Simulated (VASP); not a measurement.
# V2N3 (P-3m1) in VASP: further runs

Runs on V2N3. Level: PBEsol. Tasks: relaxation of shape and atoms at fixed volume, relaxation of cell and atoms.

Program: VASP 6.6.1. These are calculated values, not measurements. Logs are shortened: lines on timing, memory, paths and dates and some standing lists are left out, and cuts for length are marked.

## Step 1: The cell of the first run

Symmetry: P-3m1, No. 164, trigonal system. Conventional cell: a = 2.718 Å, b = 2.718 Å, c = 6.094 Å, α = 90.00°, β = 90.00°, γ = 120.00°. Within 2.6 Å of V (site symmetry 3m) lie 6 N at 1.97 to 1.98 Å. N (site symmetry -3m) has 6 V at 1.98 Å and 2 N at 2.39 Å within 2.6 Å. N (site symmetry 3m) has 1 N at 1.31 Å within 1.8 Å.

## Step 2: Relaxation of shape and atoms at fixed volume, PBEsol (7.80 Å³/atom)

The input, INCAR:

```
SYSTEM = V2N3
ALGO = Normal
EDIFF = 1E-6
EDIFFG = -0.01
ENCUT = 600
GGA = PS
IBRION = 2
ISIF = 4
ISMEAR = 0
LASPH = .TRUE.
LCHARG = .FALSE.
LREAL = .FALSE.
LWAVE = .FALSE.
NELM = 100
NSW = 50
PREC = Accurate
SIGMA = 0.1
```

The input, KPOINTS:

```
k-points
0
G
  12 12 6
  0 0 0
```

The input, POSCAR:

```
V2N3
1.0
    2.7175950840      0.0000000000      0.0000000000
   -1.3587975420      2.3535063799      0.0000000000
    0.0000000000      0.0000000000      6.0942127214
V N
2 3
Direct
    0.6666666667      0.3333333333      0.3021995846
    0.3333333333      0.6666666667      0.6978004154
    0.0000000000      0.0000000000      0.5000000000
    0.0000000000      0.0000000000      0.1075313384
    0.0000000000      0.0000000000      0.8924686616
```

Potentials or basis: VASP PAW PBE potentials, release 64 (V_sv, N).

Command:

```sh
> cat potpaw_PBE.64/V_sv/POTCAR potpaw_PBE.64/N/POTCAR > POTCAR
> mpirun -np 1 vasp_std > vasp.out
```

OUTCAR:

```text
SYSTEM = V2N3
   EDIFF = 1E-6
   EDIFFG = -0.01
   ENCUT = 600
   GGA = PS
   IBRION = 2
   ISIF = 4
   ISMEAR = 0
   LASPH = .TRUE.
   LREAL = .FALSE.
   NELM = 100
   NSW = 50
   PREC = Accurate

 ion  position               nearest neighbor table
   1  0.667  0.333  0.302-   4 1.97   4 1.97   4 1.97   3 1.98   3 1.98   3 1.98   2 2.88   2 2.88
                             2 2.88
   2  0.333  0.667  0.698-   5 1.97   5 1.97   5 1.97   3 1.98   3 1.98   3 1.98   1 2.88   1 2.88
                             1 2.88
   3  0.000  0.000  0.500-   1 1.98   2 1.98   2 1.98   1 1.98   1 1.98   2 1.98
   4  0.000  0.000  0.108-   5 1.31   1 1.97   1 1.97   1 1.97
   5  0.000  0.000  0.892-   4 1.31   2 1.97   2 1.97   2 1.97

  LATTYP: Found a hexagonal cell.
 ALAT       =     2.7175950840
 C/A-ratio  =     2.2425021142

  Lattice vectors:

 A1 = (   2.7175950840,   0.0000000000,   0.0000000000)
 A2 = (  -1.3587975420,   2.3535063799,   0.0000000000)
 A3 = (   0.0000000000,   0.0000000000,   6.0942127214)

Analysis of symmetry for initial positions (statically):
=====================================================================
 Subroutine PRICEL returns:
 Original cell was already a primitive cell.

 Routine SETGRP: Setting up the symmetry group for a
 hexagonal supercell.

 Subroutine GETGRP returns: Found 12 space group operations
 (whereof 12 operations were pure point group operations)
 out of a pool of 24 trial point group operations.

The static configuration has the point symmetry D_3d.

Analysis of symmetry for dynamics (positions and initial velocities):
=====================================================================
 Subroutine PRICEL returns:
 Original cell was already a primitive cell.

 Routine SETGRP: Setting up the symmetry group for a
 hexagonal supercell.

 Subroutine GETGRP returns: Found 12 space group operations
 (whereof 12 operations were pure point group operations)
 out of a pool of 24 trial point group operations.

The dynamic configuration has the point symmetry D_3d.

 Subroutine INISYM returns: Found 12 space group operations
 (whereof 12 operations are pure point group operations),
 and found     1 'primitive' translations

----------------------------------------------------------------------------------------

                                     Primitive cell

  volume of cell :      38.9778

  direct lattice vectors                    reciprocal lattice vectors
     2.717595084  0.000000000  0.000000000     0.367972405  0.212448967  0.000000000
    -1.358797542  2.353506380  0.000000000     0.000000000  0.424897935  0.000000000
     0.000000000  0.000000000  6.094212721     0.000000000  0.000000000  0.164090104

  length of vectors
     2.717595084  2.717595084  6.094212721     0.424897935  0.424897935  0.164090104

  position of ions in fractional coordinates (direct lattice)
     0.666666667  0.333333333  0.302199585
     0.333333333  0.666666667  0.697800415
     0.000000000  0.000000000  0.500000000
     0.000000000  0.000000000  0.107531338
     0.000000000  0.000000000  0.892468662

  ion indices of the primitive-cell ions
   primitive index   ion index
                 1           1
                 2           2
                 3           3
                 4           4
                 5           5

----------------------------------------------------------------------------------------

 KPOINTS: k-points

Automatic generation of k-mesh.
 Grid dimensions read from file:
 generate k-points for:   12   12    6

 Generating k-lattice:

  Cartesian coordinates                     Fractional coordinates (reciprocal lattice)
     0.030664367  0.017704081  0.000000000     0.083333333  0.000000000  0.000000000
     0.000000000  0.035408161  0.000000000     0.000000000  0.083333333  0.000000000
     0.000000000  0.000000000  0.027348351     0.000000000  0.000000000  0.166666667

  Length of vectors
     0.035408161  0.035408161  0.027348351

  Shift w.r.t. Gamma in fractional coordinates (k-lattice)
     0.000000000  0.000000000  0.000000000

 Subroutine IBZKPT returns following result:
 ===========================================

 Found    100 irreducible k-points:

 Following reciprocal coordinates:
            Coordinates               Weight
  0.000000  0.000000  0.000000      1.000000
  0.083333 -0.000000  0.000000      6.000000
  0.166667 -0.000000  0.000000      6.000000
  0.250000 -0.000000  0.000000      6.000000
  0.333333 -0.000000  0.000000      6.000000
  0.416667  0.000000  0.000000      6.000000
[... 16 lines left out ...]
  0.166667 -0.000000  0.166667      6.000000
  0.000000  0.166667  0.166667      6.000000
 [... further k-points ...]
   k-points           NKPTS =    100   k-points in BZ     NKDIM =    100   number of bands    NBANDS=     24
   number of dos      NEDOS =    301   number of ions     NIONS =      5
   total plane-waves  NPLWV =  28800
[... 64 lines left out ...]

  energy without entropy =      -49.70855016  energy(sigma->0) =      -49.71282539

------------------------ aborting loop because EDIFF is reached ----------------------------------------

  FORCE on cell =-STRESS in cart. coord.  units (eV):
  Direction    XX          YY          ZZ          XY          YZ          ZX
  --------------------------------------------------------------------------------------
  -------------------------------------------------------------------------------------
  Total        5.3973788      5.3973788      6.8158685      0.0000000      0.0000000     -0.0000000
  in kB      221.8583305    221.8583305    280.1651071      0.0000000      0.0000000     -0.0000000
  external PRESSURE =     241.2939227 kB  Pullay stress =       0.0000000 kB

 VOLUME and BASIS-vectors are now :
 -----------------------------------------------------------------------------
  energy-cutoff  :      600.00
  volume of cell :       38.98
      direct lattice vectors                 reciprocal lattice vectors
     2.717595084  0.000000000  0.000000000     0.367972405  0.212448967  0.000000000
    -1.358797542  2.353506380  0.000000000     0.000000000  0.424897935  0.000000000
     0.000000000  0.000000000  6.094212721     0.000000000  0.000000000  0.164090104
[... 196 lines left out ...]
 POSITION                                       TOTAL-FORCE (eV/Angst)
 -----------------------------------------------------------------------------------
      1.35582      0.78278      1.84941         0.000000      0.000000      0.023103
     -0.00000      1.56556      4.27164        -0.000000     -0.000000     -0.023103
      0.00000      0.00000      3.06053         0.000000      0.000000      0.000000
      2.71163     -0.00000      0.65883         0.000000      0.000000      0.022253
      0.00000      0.00000      5.46222        -0.000000     -0.000000     -0.022253
 -----------------------------------------------------------------------------------
    total drift:                               -0.000000      0.000000     -0.000000

  FREE ENERGIE OF THE ION-ELECTRON SYSTEM (eV)
  ---------------------------------------------------
  free  energy   TOTEN  =       -49.7204574506 eV

  energy  without entropy=      -49.7121167468  energy(sigma->0) =      -49.71628710

--------------------------------------- Ionic step        7  -------------------------------------------

 number of electron      41.0000007 magnetization

 Free energy of the ion-electron system (eV)
  ---------------------------------------------------
  ext. energy  EPLUGINS =         0.00000000
  ---------------------------------------------------
  free energy    TOTEN  =       -49.72047557 eV

  energy without entropy =      -49.71215540  energy(sigma->0) =      -49.71631549

 E-fermi :  11.1720     XC(G=0): -13.9679

 val. band max:       11.1329565439   @ k =   0.0833  -0.0000   0.3333
 cond. band min:      11.1816790444   @ k =   0.3333   0.0833   0.1667
 fundamental gap:      0.0487225005
 Fermi energy:        11.1720475530

 k-point     1 :       0.0000    0.0000    0.0000
  band No.  band energies     occupation
      1     -53.1885      2.00000
      2     -53.1401      2.00000
      3     -27.3512      2.00000
      4     -26.9834      2.00000
      5     -26.8735      2.00000
      6     -26.8735      2.00000
[... 16 lines left out ...]
     23      12.3381      0.00000
     24      13.4808      0.00000
[... 598 lines left out ...]
      2     -53.1132      2.00000
      3     -27.2928      2.00000
      4     -27.0796      2.00000
      5     -27.0364      2.00000
      6     -26.9523      2.00000
[... 16 lines left out ...]
     23      13.0061      0.00000
     24      13.2341      0.00000

 [... further k-points ...]

------------------------ aborting loop because EDIFF is reached ----------------------------------------

  FORCE on cell =-STRESS in cart. coord.  units (eV):
  Direction    XX          YY          ZZ          XY          YZ          ZX
  --------------------------------------------------------------------------------------
  -------------------------------------------------------------------------------------
  Total        5.6711245      5.6711245      5.6939743     -0.0000000     -0.0000000      0.0000000
  in kB      233.1106018    233.1106018    234.0498394     -0.0000000     -0.0000000      0.0000000
  external PRESSURE =     233.4236810 kB  Pullay stress =       0.0000000 kB

 VOLUME and BASIS-vectors are now :
 -----------------------------------------------------------------------------
  energy-cutoff  :      600.00
  volume of cell :       38.98
      direct lattice vectors                 reciprocal lattice vectors
     2.711690934 -0.000000000  0.000000000     0.368773590  0.212911531 -0.000000000
    -1.355845467  2.348393236 -0.000000000     0.000000000  0.425823063 -0.000000000
     0.000000000  0.000000000  6.120779404    -0.000000000  0.000000000  0.163377886

 POSITION                                       TOTAL-FORCE (eV/Angst)
 -----------------------------------------------------------------------------------
      1.35585      0.78280      1.84994        -0.000000     -0.000000     -0.003089
     -0.00000      1.56560      4.27084         0.000000      0.000000      0.003089
      0.00000      0.00000      3.06039         0.000000      0.000000     -0.000000
      0.00000      0.00000      0.65902         0.000000      0.000000      0.009079
      0.00000      0.00000      5.46176        -0.000000     -0.000000     -0.009079
 -----------------------------------------------------------------------------------
    total drift:                                0.000000     -0.000000     -0.000000

  FREE ENERGIE OF THE ION-ELECTRON SYSTEM (eV)
  ---------------------------------------------------
  free  energy   TOTEN  =       -49.7204755728 eV

  energy  without entropy=      -49.7121554022  energy(sigma->0) =      -49.71631549

 reached required accuracy - stopping structural energy minimisation
```

It took 8.5 min on 1 thread of Intel Xeon 8259CL, shared host; peak memory 0.25 GiB.

What came out:

| Item | Value |
| --- | --- |
| Free energy | -49.7205 eV |
| Energy gained by relaxing | 0.7 meV/atom |
| Ionic steps | 7 |
| Pressure after relaxing | 23.3 GPa |
| Largest force after relaxing | 0.009 eV/Å |
| Band gap on the k mesh | zero (an odd number of electrons rules out a gap without spin polarisation) |

Forces in eV/Å, atoms in the order of the input:
```
V    0.000  0.000 -0.003
V    0.000  0.000  0.003
N    0.000  0.000  0.000
N    0.000  0.000  0.009
N    0.000  0.000 -0.009
```

The path:
| step | energy change (eV) | largest force (eV/Å) | pressure (GPa) | volume (Å³) |
| --- | --- | --- | --- | --- |
| 1 | 0.0000 | 0.2568 | 24.13 | 38.98 |
| 2 | 0.0144 | 1.0337 | 22.20 | 38.98 |
| 3 | -0.0027 | 0.1432 | 23.54 | 38.98 |
| 4 | -0.0029 | 0.1003 | 23.14 | 38.98 |
| 5 | -0.0033 | 0.0438 | 23.31 | 38.98 |
| 6 | -0.0034 | 0.0231 | 23.41 | 38.98 |
| 7 | -0.0034 | 0.0091 | 23.34 | 38.98 |

Final structure:
```xyz
5
Lattice="2.7117 0.0000 0.0000 -1.3558 2.3484 0.0000 0.0000 0.0000 6.1208" Properties=species:S:1:pos:R:3 pbc="T T T"
V     1.3558    0.7828    1.8499
V     0.0000    1.5656    4.2708
N     0.0000    0.0000    3.0604
N     0.0000    0.0000    0.6590
N     0.0000    0.0000    5.4618
```

Caveat: the PAW data sets were made with another functional, which shifts forces and pressure a little; the run has no spin polarisation.

## Step 3: Relaxation of shape and atoms at fixed volume, PBEsol (8.04 Å³/atom)

This run uses another cell than the first one, of 8.04 Å³/atom.

The input, INCAR:

```
PREC = Accurate ; ENCUT = 600
EDIFF = 1E-7 ; ISMEAR = 0
SIGMA = 0.1 ; LREAL = F
LASPH = T ; NELM = 80
ALGO = Normal ; ISIF = 4
LWAVE = F ; LCHARG = F
GGA = PS ; IBRION = 2
NSW = 50 ; EDIFFG = -0.01
```

The input, KPOINTS:

```
Automatic mesh
0
Gamma
  12 12 6
```

The input, POSCAR:

```
V2N3
1.0
    2.7517064322      0.0000000000      0.0000000000
   -1.3758532161      2.3830476740      0.0000000000
    0.0000000000      0.0000000000      6.1337601344
V N
2 3
Direct
    0.6666666667      0.3333333333      0.3021155178
    0.3333333333      0.6666666667      0.6978844822
    0.0000000000      0.0000000000      0.5000000000
    0.0000000000      0.0000000000      0.1074399109
    0.0000000000      0.0000000000      0.8925600891
```

Potentials or basis: VASP PAW PBE potentials, release 64 (V_sv, N).

Command:

```sh
> cat potpaw_PBE.64/V_sv/POTCAR potpaw_PBE.64/N/POTCAR > POTCAR
> mpirun -np 1 vasp_std > vasp.out
```

It took 11 min on 1 thread of Intel Xeon 8259CL, shared host; peak memory 0.25 GiB.

Results (log left out):

```yaml
Free_energy: -49.8558 eV
Energy_gained_by_relaxing: 0.7 meV/atom
Ionic_steps: 7
Pressure_after_relaxing: 11.0 GPa
Largest_force_after_relaxing: 0.007 eV/Å
Band_gap_on_the_k_mesh: zero (an odd number of electrons rules out a gap without spin polarisation)
```

Forces in eV/Å, atoms in the order of the input:
```
V    0.000  0.000 -0.001
V    0.000  0.000  0.001
N    0.000  0.000  0.000
N    0.000  0.000  0.007
N    0.000  0.000 -0.007
```

Step by step:
```csv
step,energy change (eV),largest force (eV/Å),pressure (GPa),volume (Å³)
1,0.0000,0.2650,11.73,40.22
2,0.0130,0.9508,9.94,40.22
3,-0.0027,0.1252,11.14,40.22
4,-0.0030,0.0715,10.86,40.22
5,-0.0033,0.0366,10.98,40.22
6,-0.0033,0.0168,11.00,40.22
7,-0.0033,0.0072,10.98,40.22
```

Final structure:
```cif
data_structure
_symmetry_space_group_name_H-M 'P 1'
_symmetry_Int_Tables_number 1
_cell_length_a 2.7458
_cell_length_b 2.7458
_cell_length_c 6.1600
_cell_angle_alpha 90.000
_cell_angle_beta 90.000
_cell_angle_gamma 120.000
_cell_volume 40.22
loop_
_atom_site_label
_atom_site_type_symbol
_atom_site_fract_x
_atom_site_fract_y
_atom_site_fract_z
_atom_site_occupancy
V1 V 0.66667 0.33333 0.30216 1
V2 V 0.33333 0.66667 0.69784 1
N1 N 0.00000 0.00000 0.50000 1
N2 N 0.00000 0.00000 0.10764 1
N3 N 0.00000 0.00000 0.89236 1
```

Levels at points of the mesh, in eV from the Fermi level:
```
           k point  band 17  band 18  band 19  band 20  band 21  band 22  band 23  band 24
(0.00, 0.00, 0.00)    -3.67    -2.11    -2.11    -0.66     0.44     0.44     1.14     2.20
(0.50, 0.00, 0.00)    -3.87    -3.51    -1.40    -1.34     0.24     1.99     2.20     2.65
(0.00, 0.00, 0.50)    -3.50    -1.60    -1.21    -1.21     0.22     0.22     1.15     1.41
(0.50, 0.00, 0.50)    -4.86    -2.43    -1.90    -0.59     0.31     1.90     2.47     2.62
```

Caveat: the PAW data sets were made with another functional, which shifts forces and pressure a little; the run has no spin polarisation. With open d or f shells a metallic result of PBEsol can be an artefact of self-interaction; +U or a hybrid may open a gap.

## Step 4: Relaxation of cell and atoms, PBEsol

This run uses another cell than the first one, of 8.30 Å³/atom.

The input, INCAR:

```
PREC = Accurate ; ENCUT = 600
EDIFF = 1E-7 ; ISMEAR = 0
SIGMA = 0.1 ; LREAL = F
LASPH = T ; NELM = 60
ALGO = Normal ; ISIF = 3
LWAVE = F ; LCHARG = F
GGA = PS ; IBRION = 2
NSW = 100 ; EDIFFG = -0.005
```

KPOINTS is that of step 3.

The input, POSCAR:

```
V2N3
1.0
    2.7803734333      0.0000000000      0.0000000000
   -1.3901867167      2.4078740252      0.0000000000
    0.0000000000      0.0000000000      6.1979245486
V N
2 3
Direct
    0.6666666667      0.3333333333      0.3020533518
    0.3333333333      0.6666666667      0.6979466482
    0.0000000000      0.0000000000      0.5000000000
    0.0000000000      0.0000000000      0.1074274133
    0.0000000000      0.0000000000      0.8925725867
```

Command:

```sh
> cat potpaw_PBE.64/V_sv/POTCAR potpaw_PBE.64/N/POTCAR > POTCAR
> mpirun -np 1 vasp_std > vasp.out
```

Wall time 6.7 min (1 thread of Intel Xeon 8259CL, shared host); peak memory 0.26 GiB.

It converged, with:

```yaml
Free_energy: -49.9027 eV
Relaxed_volume: 8.30 Å³/atom
Relaxed_cell: a = 2.781 Å, b = 2.781 Å, c = 6.201 Å, α = 90.00°, β = 90.00°, γ = 120.00°
Space_group_after_relaxing_to_0.1_Å: P-3m1 (No. 164)
Energy_gained_by_relaxing: 0.0 meV/atom
Ionic_steps: 3
Pressure_after_relaxing: 0.0 GPa
Largest_force_after_relaxing: 0.003 eV/Å
Band_gap_on_the_k_mesh: zero (an odd number of electrons rules out a gap without spin polarisation)
```

Forces on the atoms (eV/Å):
```
V    0.000  0.000  0.002
V    0.000  0.000 -0.002
N    0.000  0.000  0.000
N    0.000  0.000 -0.003
N    0.000  0.000  0.003
```

Step by step:
| step | energy change (eV) | largest force (eV/Å) | pressure (GPa) | volume (Å³) |
| --- | --- | --- | --- | --- |
| 1 | 0.0000 | 0.0718 | 0.32 | 41.49 |
| 2 | 0.0008 | 0.2145 | -0.77 | 41.59 |
| 3 | -0.0001 | 0.0030 | 0.04 | 41.52 |

Final structure:
```yaml
crystal:
  lattice:
    - [2.78064, 0.00000, 0.00000]
    - [-1.39032, 2.40810, 0.00000]
    - [0.00000, 0.00000, 6.20056]
  atoms:
    - { symbol: V, position: [0.66667, 0.33333, 0.30206] }
    - { symbol: V, position: [0.33333, 0.66667, 0.69794] }
    - { symbol: N, position: [0.00000, 0.00000, 0.50000] }
    - { symbol: N, position: [0.00000, 0.00000, 0.10757] }
    - { symbol: N, position: [0.00000, 0.00000, 0.89243] }
```

Levels at points of the mesh, in eV from the Fermi level:
```csv
k point,band 17,band 18,band 19,band 20,band 21,band 22,band 23,band 24
"(0.00, 0.00, 0.00)",-3.62,-2.06,-2.06,-0.62,0.40,0.40,1.10,2.10
"(0.50, 0.00, 0.00)",-3.84,-3.41,-1.37,-1.28,0.24,1.85,2.07,2.48
"(0.00, 0.00, 0.50)",-3.42,-1.51,-1.20,-1.20,0.20,0.20,1.11,1.33
"(0.50, 0.00, 0.50)",-4.75,-2.34,-1.85,-0.62,0.31,1.77,2.32,2.47
```

Caveat: the PAW data sets were made with another functional, which shifts forces and pressure a little; the run has no spin polarisation. With open d or f shells a metallic result of PBEsol can be an artefact of self-interaction; +U or a hybrid may open a gap.

## Step 5: Overview

| task | cell | gap on the mesh (eV) | pressure (GPa) | largest force (eV/Å) |
| --- | --- | --- | --- | --- |
| relaxation of shape and atoms at fixed volume | relaxed from a = 2.718, b = 2.718, c = 6.094 Å, angles 90.0, 90.0, 120.0°, 5 atoms | none | 23.3 | 0.01 |
| relaxation of shape and atoms at fixed volume | relaxed from a = 2.752, b = 2.752, c = 6.134 Å, angles 90.0, 90.0, 120.0°, 5 atoms | none | 11.0 | 0.01 |
| relaxation of cell and atoms | relaxed from a = 2.780, b = 2.780, c = 6.198 Å, angles 90.0, 90.0, 120.0°, 5 atoms | none | 0.0 | - |

Alike in all rows: level PBEsol; potentials or basis VASP PAW PBE potentials, release 64 (V_sv, N); no spin polarisation; k mesh 12 × 12 × 6; cutoff (eV) 600; smearing gaussian 0.1 eV.

Caveats: the PAW data sets were made with another functional, which shifts forces and pressure a little; the run has no spin polarisation.

Total energies depend on the potentials used, so only differences within one code and one set of settings carry meaning.
